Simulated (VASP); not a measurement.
C:

```
C
1.0
     0.00000    1.78581    1.78581
     1.78581    0.00000    1.78581
     1.78581    1.78581    0.00000
C
2
Direct
  0.00000 0.00000 0.00000
  0.25000 0.25000 0.25000
```

Base run:

```yaml
Program: VASP 6.6.1
Functional: r2SCAN
Potentials_or_basis: VASP PAW PBE potentials, release 64 (C)
Cutoff: 660 eV
k_mesh: 13 × 13 × 13
Occupations: fermi-dirac, width 0.01 eV
Spin: no spin polarisation
```

Its results: band gap on the k mesh 4.33 eV (least direct gap 5.82 eV); pressure -4.1 GPa.

Problem. The run is repeated on the same cell with these changes: k mesh from 13 × 13 × 13, through Γ to 6 × 6 × 6, shifted; further incar settings from ALGO = Normal; EDIFF = 1e-06; NBANDS = 11 to ALGO = Normal; EDIFF = 1e-06; NBANDS = 11; ISYM = 0. What comes out?

Solution. Band gap on the k mesh 5.16 eV (least direct gap 6.62 eV); pressure -4.1 GPa.

Caveats: the cell stands under tension; the PAW data sets were made with another functional, which shifts forces and pressure a little; an odd mesh through Γ misses points on the zone boundary, where band edges can lie (at least some runs); a shifted mesh leaves out Γ, where band edges can lie (at least some runs).

Run times: of two timed runs behind this (r2SCAN single point; inputs of 2 atoms), the shorter took 39 s of wall time and the longer 3 min, on one MPI rank of Intel Xeon (Emerald Rapids) or Intel Xeon 8481C. Launch command: `mpirun -np 1 vasp_std > vasp.out`. The hosts were shared, so the times are rough.
